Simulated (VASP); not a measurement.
# BAs in VASP: notebook

Aim: see how the results for BAs move with the level of theory and the settings. Levels: PBE-based screened hybrid with 30 % exact exchange, PBE-based screened hybrid with 40 % exact exchange. Tasks: single point.

Program: VASP 6.6.1. These are calculated values, not measurements. Logs are shortened: lines on timing, memory, paths and dates and some standing lists are left out, and cuts for length are marked.

**1. The cell of the first run**

The cell holds a slab with vacuum, 2 atoms: a = 3.366 Å, b = 3.366 Å, c = 24.600 Å, α = 90.00°, β = 90.00°, γ = 120.00°.

**2. Single point, PBE-based screened hybrid with 30 % exact exchange**

POSCAR

```
BAs
1.0
    3.3657095623      0.0000000000      0.0000000000
   -1.6828547811      2.9147899827      0.0000000000
    0.0000000000      0.0000000000     24.6000000000
B As
1 1
Direct
    0.3333333333      0.6666666667      0.3333307616
    0.6666666667      0.3333333333      0.3333359051
```

INCAR.step1

```
SYSTEM = BAs
ALGO = Normal ; DIPOL = 0.5 0.5 0.333
EDIFF = 1E-5 ; ENCUT = 420
GGA = PE ; GGA_COMPAT = .FALSE.
IDIPOL = 3 ; ISIF = 2
ISMEAR = 0 ; LASPH = .TRUE.
LCHARG = .FALSE. ; LDIPOL = .TRUE.
LREAL = .FALSE. ; LWAVE = .TRUE.
NBANDS = 11 ; NELM = 120
NELMDL = -8 ; PREC = Accurate
SIGMA = 0.01
```

INCAR.step2

```
SYSTEM = BAs
AEXX = 0.3 ; ALGO = Normal
DIPOL = 0.5 0.5 0.333 ; EDIFF = 1E-6
ENCUT = 420 ; GGA = PE
GGA_COMPAT = .FALSE. ; HFSCREEN = 0.1
IDIPOL = 3 ; ISIF = 2
ISMEAR = 0 ; ISTART = 1
LASPH = .TRUE. ; LCHARG = .FALSE.
LDIPOL = .TRUE. ; LHFCALC = .TRUE.
LREAL = .FALSE. ; LWAVE = .FALSE.
NBANDS = 11 ; NELM = 120
PREC = Accurate ; PRECFOCK = Normal
SIGMA = 0.01
```

KPOINTS

```
k-points
0
G
  6 6 1
  0 0 0
```

Potentials or basis: VASP PAW PBE potentials, release 64 (B, As).

Started as:

```bash
cat potpaw_PBE.64/B/POTCAR potpaw_PBE.64/As/POTCAR > POTCAR
cp INCAR.step1 INCAR
mpirun -np 1 vasp_std > vasp.out
cp INCAR.step2 INCAR
mpirun -np 1 vasp_std > vasp.out
```

OUTCAR:

```text
SYSTEM = BAs
   AEXX = 0.3
   EDIFF = 1E-6
   ENCUT = 420
   GGA = PE
   HFSCREEN = 0.1
   ISIF = 2
   ISMEAR = 0
   ISTART = 1
   LASPH = .TRUE.
   LHFCALC = .TRUE.
   LREAL = .FALSE.
   NELM = 120
   PREC = Accurate
   PRECFOCK = Normal

 ion  position               nearest neighbor table
   1  0.333  0.667  0.333-   2 1.94   2 1.94   2 1.94
   2  0.667  0.333  0.333-   1 1.94   1 1.94   1 1.94

  LATTYP: Found a hexagonal cell.
 ALAT       =     3.3657095623
 C/A-ratio  =     7.3090085596

  Lattice vectors:

 A1 = (   3.3657095623,   0.0000000000,   0.0000000000)
 A2 = (  -1.6828547811,   2.9147899827,   0.0000000000)
 A3 = (   0.0000000000,   0.0000000000,  24.6000000000)

Analysis of symmetry for initial positions (statically):
=====================================================================
 Subroutine PRICEL returns:
 Original cell was already a primitive cell.

 Routine SETGRP: Setting up the symmetry group for a
 hexagonal supercell.

 Subroutine GETGRP returns: Found  6 space group operations
 (whereof  6 operations were pure point group operations)
 out of a pool of 24 trial point group operations.

The static configuration has the point symmetry C_3v.

Analysis of symmetry for dynamics (positions and initial velocities):
=====================================================================
 Subroutine PRICEL returns:
 Original cell was already a primitive cell.

 Routine SETGRP: Setting up the symmetry group for a
 hexagonal supercell.

 Subroutine GETGRP returns: Found  6 space group operations
 (whereof  6 operations were pure point group operations)
 out of a pool of 24 trial point group operations.

The dynamic configuration has the point symmetry C_3v.

 Subroutine INISYM returns: Found  6 space group operations
 (whereof  6 operations are pure point group operations),
 and found     1 'primitive' translations

----------------------------------------------------------------------------------------

                                     Primitive cell

  volume of cell :     241.3343

  direct lattice vectors                    reciprocal lattice vectors
     3.365709562  0.000000000  0.000000000     0.297114169  0.171538945  0.000000000
    -1.682854781  2.914789983  0.000000000     0.000000000  0.343077891  0.000000000
     0.000000000  0.000000000 24.600000000     0.000000000  0.000000000  0.040650407

  length of vectors
     3.365709562  3.365709562 24.600000000     0.343077891  0.343077891  0.040650407

  position of ions in fractional coordinates (direct lattice)
     0.333333333  0.666666667  0.333330762
     0.666666667  0.333333333  0.333335905

  ion indices of the primitive-cell ions
   primitive index   ion index
                 1           1
                 2           2

----------------------------------------------------------------------------------------

 KPOINTS: k-points

Automatic generation of k-mesh.
 Grid dimensions read from file:
 generate k-points for:    6    6    1

 Generating k-lattice:

  Cartesian coordinates                     Fractional coordinates (reciprocal lattice)
     0.049519028  0.028589824  0.000000000     0.166666667 -0.000000000  0.000000000
     0.000000000  0.057179649  0.000000000     0.000000000  0.166666667  0.000000000
     0.000000000  0.000000000  0.040650407     0.000000000  0.000000000  1.000000000

  Length of vectors
     0.057179649  0.057179649  0.040650407

  Shift w.r.t. Gamma in fractional coordinates (k-lattice)
     0.000000000  0.000000000  0.000000000

 Subroutine IBZKPT returns following result:
 ===========================================

 Found      7 irreducible k-points:

 Following reciprocal coordinates:
            Coordinates               Weight
  0.000000  0.000000  0.000000      1.000000
  0.166667  0.000000  0.000000      6.000000
  0.333333  0.000000  0.000000      6.000000
  0.500000  0.000000  0.000000      3.000000
  0.166667  0.166667  0.000000      6.000000
  0.333333  0.166667  0.000000     12.000000
  0.333333  0.333333  0.000000      2.000000
   k-points           NKPTS =      7   k-points in BZ     NKDIM =     36   number of bands    NBANDS=     11
   number of dos      NEDOS =    301   number of ions     NIONS =      2
   total plane-waves  NPLWV =  96768
   dimension x,y,z NGX =    24 NGY =   24 NGZ =  168
   dimension x,y,z NGXF=    48 NGYF=   48 NGZF=  336
   ions per type =               1   1
   NGX,Y,Z   is equivalent  to a cutoff of  11.85, 11.85, 11.35 a.u.
   NGXF,Y,Z  is equivalent  to a cutoff of  23.71, 23.71, 22.71 a.u.
 SYSTEM =  BAs
   PREC   = accura    normal or accurate (medium, high low for compatibility)
   ISTART =      1    job   : 0-new  1-cont  2-samecut
   ICHARG =      0    charge: 1-file 2-atom 10-const
   ISPIN  =      1    spin polarized calculation?
   LNONCOLLINEAR =      F non collinear calculations
   LSORBIT =      F    spin-orbit coupling
   LASPH  =      T    aspherical Exc in radial PAW
   ENCUT  =  420.0 eV  30.87 Ry    5.56 a.u.   5.62  5.62 41.11*2*pi/ulx,y,z
   NELM   =    120;   NELMIN=  2; NELMDL=  0     # of ELM steps
   EDIFF  = 0.1E-05   stopping-criterion for ELM
   LREAL  =      F    real-space projection
   EDIFFG = 0.1E-04   stopping-criterion for IOM
   NSW    =      0    number of steps for IOM
   IBRION =     -1    ionic relax: 0-MD 1-quasi-New 2-CG
   NFREE  =      0    steps in history (QN), initial steepest desc. (CG)
   ISIF   =      2    stress and relaxation
   ISYM   =      3    0-nonsym 1-usesym 2-fastsym
   POTIM  = 0.5000    time-step for ionic-motion
   TEBEG  =    0.0;   TEEND  =   0.0 temperature during run
   PSTRESS=    0.0 pullay stress
   NELECT =       8.0000    total number of electrons
   NUPDOWN=      -1.0000    fix difference up-down
   EMIN   =  10.00;   EMAX   =-10.00  energy-range for DOS
   EFERMI =   0.00;   METHOD = LEGACY
   ISMEAR =     0;   SIGMA  =   0.01  broadening in eV -4-tet -1-fermi 0-gaus
   EFERMI_NEDOS =   21; number of points for ismear=-14 and -15
   IALGO  =     38    algorithm
   IMIX   =      1    mixing-type and parameters
     AMIX     =   0.40;   BMIX     =  1.00
     AMIX_MAG =   1.60;   BMIX_MAG =  1.00
  volume/ion in A,a.u.               =     120.67       814.30
  Fermi-wavevector in a.u.,A,eV,Ry     =   0.525894  0.993796  3.762893  0.276565
  Thomas-Fermi vector in A             =   1.546333
   LORBIT       =      0    0 simple, 1 ext, 2 COOP (PROOUT), +10 PAW based schemes
   GGA     = PE    functional components
   LHFCALC =     T    Hartree Fock is set to
   PRECFOCK=normal    Normal, Fast or Accurate (Low or Medium for compatibility)
   ENCUT4O =  -1.0   cutoff for four orbital integrals eV
   NKREDX  =     1    reduce k-point grid by
   NKREDY  =     1    reduce k-point grid by
   NKREDZ  =     1    reduce k-point grid by
   AEXX    =    0.3000 exact exchange contribution
   HFSCREEN=    0.1000 screening length (either q_TF or 0.3 A-1)
   HFSCREENC=   0.1000 screening length for correlation (either q_TF or 0.3 A-1)
   ENCUTFOCK=  -1.0 apply spherical cutoff to Coloumb kernel
   IVDW    =     0    specifies the selected vdW correction
   LEPSILON=     F    determine dielectric tensor
   LRPA    =     F    only Hartree local field effects (RPA)
 non-spin polarized calculation
 Gauss-broadening in eV      SIGMA  =   0.01
  energy-cutoff  :      420.00
  volume of cell :      241.33
 maximum number of plane-waves:      4756
 NGX is ok and might be reduce to    24
  NGX = 18; NGY = 18; NGZ =126

 dipolmoment           0.000000      0.000000     -0.000000 electrons x Angstroem

 number of electron       8.0000000 magnetization

 dipolmoment           0.000000      0.000000      0.000001 electrons x Angstroem

 Free energy of the ion-electron system (eV)
  ---------------------------------------------------
  ext. energy  EPLUGINS =         0.00000000
  ---------------------------------------------------
  free energy    TOTEN  =       -13.27673732 eV

  energy without entropy =      -13.27673732  energy(sigma->0) =      -13.27673732

 E-fermi :  -4.1276     XC(G=0):  -1.3292

 val. band max:       -4.1946297983   @ k =   0.3333   0.3333   0.0000
 cond. band min:      -2.6378871622   @ k =   0.3333   0.3333   0.0000
 fundamental gap:      1.5567426361
 Fermi energy:        -4.1275808266

 k-point     1 :       0.0000    0.0000    0.0000
  band No.  band energies     occupation
      1     -20.1190      2.00000
      2      -8.9664      2.00000
      3      -6.2224      2.00000
      4      -6.2224      2.00000
      5       0.3202      0.00000
      6       1.2203      0.00000
      7       1.2655      0.00000
      8       1.3461      0.00000
      9       1.9769      0.00000
     10       1.9769      0.00000
     11       1.9830      0.00000

 k-point     2 :       0.1667    0.0000    0.0000
  band No.  band energies     occupation
      1     -19.6775      2.00000
      2      -8.4463      2.00000
      3      -8.4308      2.00000
      4      -6.9931      2.00000
      5       0.7618      0.00000
      6       0.8978      0.00000
      7       1.7036      0.00000
      8       1.8242      0.00000
      9       2.4637      0.00000
     10       2.7094      0.00000
     11       3.5917      0.00000

 k-point     3 :       0.3333    0.0000    0.0000
  band No.  band energies     occupation
      1     -18.4357      2.00000
      2     -11.8839      2.00000
      3      -8.1015      2.00000
      4      -6.9465      2.00000
      5      -0.1131      0.00000
      6       0.3406      0.00000
      7       2.2591      0.00000
      8       3.1695      0.00000
      9       3.2975      0.00000
     10       3.9296      0.00000
     11       4.1739      0.00000

 k-point     4 :       0.5000    0.0000    0.0000
  band No.  band energies     occupation
      1     -17.2798      2.00000
      2     -13.8661      2.00000
      3      -8.5379      2.00000
      4      -5.4563      2.00000
      5      -1.8550      0.00000
      6      -0.4777      0.00000
      7       4.3662      0.00000
      8       4.8861      0.00000
      9       5.4072      0.00000
     10       5.6078      0.00000
     11       5.7417      0.00000

 k-point     5 :       0.1667    0.1667    0.0000
  band No.  band energies     occupation
      1     -18.8275      2.00000
      2     -10.6454      2.00000
      3      -8.5779      2.00000
      4      -7.4256      2.00000
      5       1.4105      0.00000
      6       1.7219      0.00000
      7       1.9318      0.00000
      8       2.6699      0.00000
      9       2.8050      0.00000
     10       3.2932      0.00000
     11       3.4322      0.00000

 k-point     6 :       0.3333    0.1667    0.0000
  band No.  band energies     occupation
      1     -17.4149      2.00000
      2     -13.1405      2.00000
      3      -9.8192      2.00000
      4      -5.5971      2.00000
      5      -1.3192      0.00000
      6       1.7228      0.00000
      7       3.6715      0.00000
      8       4.2204      0.00000
      9       4.7671      0.00000
     10       4.9847      0.00000
     11       5.5415      0.00000

 k-point     7 :       0.3333    0.3333    0.0000
  band No.  band energies     occupation
      1     -16.6602      2.00000
      2     -13.5468      2.00000
      3     -11.2365      2.00000
      4      -4.1946      2.00000
      5      -2.6379      0.00000
      6       3.2719      0.00000
      7       4.0839      0.00000
      8       5.5171      0.00000
      9       6.1583      0.00000
     10       6.5384      0.00000
     11       7.2050      0.00000

------------------------ aborting loop because EDIFF is reached ----------------------------------------

 vacuum level on the upper side and lower side of the slab       (xc-potential included)         0.000         0.000

  FORCE on cell =-STRESS in cart. coord.  units (eV):
  Direction    XX          YY          ZZ          XY          YZ          ZX
  --------------------------------------------------------------------------------------
  -------------------------------------------------------------------------------------
  Total       -0.2900967     -0.2900967     -0.0379202     -0.0000000      0.0000000      0.0000000
  in kB       -1.9259031     -1.9259031     -0.2517457     -0.0000000      0.0000000      0.0000000
  external PRESSURE =      -1.3678506 kB  Pullay stress =       0.0000000 kB

 VOLUME and BASIS-vectors are now :
 -----------------------------------------------------------------------------
  energy-cutoff  :      420.00
  volume of cell :      241.33
      direct lattice vectors                 reciprocal lattice vectors
     3.365709562  0.000000000  0.000000000     0.297114169  0.171538945  0.000000000
    -1.682854781  2.914789983  0.000000000     0.000000000  0.343077891  0.000000000
     0.000000000  0.000000000 24.600000000     0.000000000  0.000000000  0.040650407

 POSITION                                       TOTAL-FORCE (eV/Angst)
 -----------------------------------------------------------------------------------
     -0.00000      1.94319      8.19994         0.000000     -0.000000      0.000190
      1.68285      0.97160      8.20006        -0.000000      0.000000     -0.000190
 -----------------------------------------------------------------------------------
    total drift:                                0.000001     -0.000000      0.000002

  FREE ENERGIE OF THE ION-ELECTRON SYSTEM (eV)
  ---------------------------------------------------
  free  energy   TOTEN  =       -13.2767373220 eV

  energy  without entropy=      -13.2767373220  energy(sigma->0) =      -13.27673732

 vacuum level on the upper side and lower side of the slab         1.204         1.204
```

It took 2.5 min on 1 thread of Intel Xeon Platinum 8375C at 2.90GHz (Ice Lake), shared host; peak memory 0.41 GiB.

Results:

```yaml
Free_energy: -13.2767 eV
Band_gap_on_the_k_mesh: 1.56 eV
```

Caveat: the PAW data sets were made with another functional, which shifts forces and pressure a little.

**3. Single point, PBE-based screened hybrid with 40 % exact exchange**

POSCAR is that of step 2.

INCAR.step1

```
SYSTEM = BAs
PREC = Accurate ; ENCUT = 420
EDIFF = 1E-5 ; ISMEAR = 0
SIGMA = 0.01 ; LREAL = .FALSE.
LASPH = .TRUE. ; NELM = 120
ALGO = Normal ; ISIF = 2
LWAVE = .TRUE. ; LDIPOL = .TRUE.
IDIPOL = 3 ; DIPOL = 0.5 0.5 0.333
NBANDS = 11 ; GGA = PE
GGA_COMPAT = .FALSE. ; NELMDL = -8
```

INCAR.step2

```
SYSTEM = BAs
PREC = Accurate ; ENCUT = 420
EDIFF = 1E-6 ; ISMEAR = 0
SIGMA = 0.01 ; LREAL = .FALSE.
LASPH = .TRUE. ; NELM = 120
ALGO = Normal ; ISIF = 2
LWAVE = .FALSE. ; LCHARG = .TRUE.
LDIPOL = .TRUE. ; IDIPOL = 3
DIPOL = 0.5 0.5 0.333 ; GGA = PE
LHFCALC = .TRUE. ; AEXX = 0.4
HFSCREEN = 0.3 ; PRECFOCK = Normal
LELF = .TRUE. ; LVHAR = .TRUE.
LVACPOTAV = .TRUE. ; NBANDS = 11
ISTART = 1 ; GGA_COMPAT = .FALSE.
```

KPOINTS

```
Automatic mesh
0
G
  6 6 1
  0 0 0
```

Potentials or basis: VASP PAW PBE potentials, release 64 (B, As).

Started as:

```bash
cat potpaw_PBE.64/B/POTCAR potpaw_PBE.64/As/POTCAR > POTCAR
cp INCAR.step1 INCAR
mpirun -np 1 vasp_std > vasp.out
cp INCAR.step2 INCAR
mpirun -np 1 vasp_std > vasp.out
```

It took 5.3 min on 1 thread of Intel Xeon Platinum 8375C at 2.90GHz (Ice Lake), shared host; peak memory 0.4 GiB.

It converged, with:

| Quantity | Value |
| --- | --- |
| Free energy | -12.9202 eV |
| Band gap on the k mesh | 1.29 eV |

Levels at points of the mesh, in eV from the valence-band top:
```tsv
k point	band 1	band 2	band 3	band 4	band 5	band 6	band 7	band 8
(0.00, 0.00, 0.00)	-16.20	-4.68	-2.04	-2.04	4.17	5.18	5.21	5.42
(0.50, 0.00, 0.00)	-13.26	-9.77	-4.36	-1.19	2.00	3.38	8.21	8.75
```

Caveat: the PAW data sets were made with another functional, which shifts forces and pressure a little.
